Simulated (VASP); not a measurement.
Set up this calculation in VASP 6.6.1, as the native input.

```yaml
Task: single point
Functional: PBE
Potentials_or_basis: VASP PAW PBE potentials, release 64 (Co, Pd, O)
Cutoff: 520 eV
k_mesh: 12 × 12 × 2
Occupations: gaussian, width 0.1 eV
Spin: no spin polarisation
Hubbard_terms: Co d U = 3.32 eV
Dipole_correction: no
Further_INCAR_settings: ALGO = Normal; EDIFF = 1e-06; NBANDS = 58
```

The structure of CoPdO2 lies in POSCAR:

```
CoPdO2
1.0
    2.6942003331      0.0000000000      0.0000000000
   -1.3471001666      2.3332459314      0.0000000000
    0.0000000000      0.0000000000     16.7632648423
Co Pd O
3 3 6
Direct
    0.6666666667      0.3333333333      0.8333333333
    0.3333333333      0.6666666667      0.1666666667
    0.0000000000      0.0000000000      0.5000000000
    0.0000000000      0.0000000000      0.0000000000
    0.6666666667      0.3333333333      0.3333333333
    0.3333333333      0.6666666667      0.6666666667
    0.3333333333      0.6666666667      0.7780893255
    0.0000000000      0.0000000000      0.8885773412
    0.0000000000      0.0000000000      0.1114226588
    0.6666666667      0.3333333333      0.2219106745
    0.6666666667      0.3333333333      0.4447559921
    0.3333333333      0.6666666667      0.5552440079
```

This cell differs from its parent crystal: equal strain along all axes, cell held: -6.0 %, then relaxed in part.

These files were run (other wordings do the same):

INCAR

```
SYSTEM = CoPdO2
ALGO     = Normal         ! electronic algorithm
EDIFF    = 1E-6           ! SCF threshold, eV
ENCUT    = 520            ! plane-wave cutoff, eV
GGA      = PE             ! functional
ISIF     = 2              ! what is computed and relaxed
ISMEAR   = 0              ! smearing method
LASPH    = .True.         ! aspherical terms in the spheres
LCHARG   = .False.        ! write CHGCAR
LDAU     = .True.         ! DFT+U
LDAUJ    = 0 0 0        
LDAUL    = 2 -1 -1        ! shell
LDAUPRINT= 1            
LDAUTYPE = 2            
LDAUU    = 3.32 0 0       ! U, eV
LMAXMIX  = 4              ! l up to which the mixer works
LREAL    = .False.        ! projectors in reciprocal space
LWAVE    = .False.        ! write WAVECAR
NBANDS   = 58             ! bands
NELM     = 150            ! most SCF steps
PREC     = Accurate       ! precision mode
SIGMA    = 0.1            ! smearing width, eV
```

KPOINTS

```
k-points
0
Gamma
  12 12 2
  0 0 0
```

Potentials or basis: VASP PAW PBE potentials, release 64 (Co, Pd, O).

Launch:

```bash
$ cat potpaw_PBE.64/Co/POTCAR potpaw_PBE.64/Pd/POTCAR potpaw_PBE.64/O/POTCAR > POTCAR
$ mpirun -np 1 vasp_std > vasp.out
```

It gave:

The pressure is 57.6 GPa and the largest force is 0.204 eV/Å. The band gap on the k mesh is zero (an odd number of electrons rules out a gap without spin polarisation).

Caveat: the cell differs from its parent crystal (equal strain along all axes, cell held: -6.0 %, then relaxed in part); the cell stands under pressure; an odd number of electrons without spin polarisation forces a metal; a magnetic or distorted state may lie lower; the run has no spin polarisation; U without spin polarisation on a metal has little footing.

Run time: 5.5 min on 1 thread of Intel(R) Xeon(R) Platinum 8259CL CPU @ 2.50GHz (Skylake/Cascade Lake), with other jobs on the host, peak memory 0.33 GiB.
